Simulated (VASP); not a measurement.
A run of VASP 6.6.1:

INCAR

```
SYSTEM = NbAs
ALGO = Normal
EDIFF = 1E-6
EDIFFG = -0.005
ENCUT = 600
GGA = PE
IBRION = 2
ISIF = 3
ISMEAR = -1
LASPH = .TRUE.
LCHARG = .FALSE.
LREAL = .FALSE.
LWAVE = .FALSE.
NELM = 100
NSW = 60
PREC = Accurate
PSTRESS = 170.0
SIGMA = 0.05
```

Contents of KPOINTS:

```
k-points
0
G
  10 10 6
  0 0 0
```

The input POSCAR:

```
NbAs
1.0
    3.6726330841      0.0000000000      0.0000000000
   -1.8363165420      3.1805935496      0.0000000000
    0.0000000000      0.0000000000      5.6925812803
As Nb
2 2
Direct
    0.0000000000      0.0000000000      0.0000000000
    0.0000000000      0.0000000000      0.5000000000
    0.3333333333      0.6666666667      0.2500000000
    0.6666666667      0.3333333333      0.7500000000
```

Potentials or basis: VASP PAW PBE potentials, release 64 (As, Nb_sv).

Launch:

```sh
$ cat potpaw_PBE.64/As/POTCAR potpaw_PBE.64/Nb_sv/POTCAR > POTCAR
$ mpirun -np 1 vasp_std > vasp.out
```

Hardware: 1 thread of Intel(R) Xeon(R) Platinum 8488C (Sapphire Rapids), on a shared host.

How long does it take, and how much memory?

Run time: 18 min on 1 thread of Intel(R) Xeon(R) Platinum 8488C (Sapphire Rapids) (shared host), peak memory 0.27 GiB. Counts: scf iterations 113, k points 56, ion steps 15.
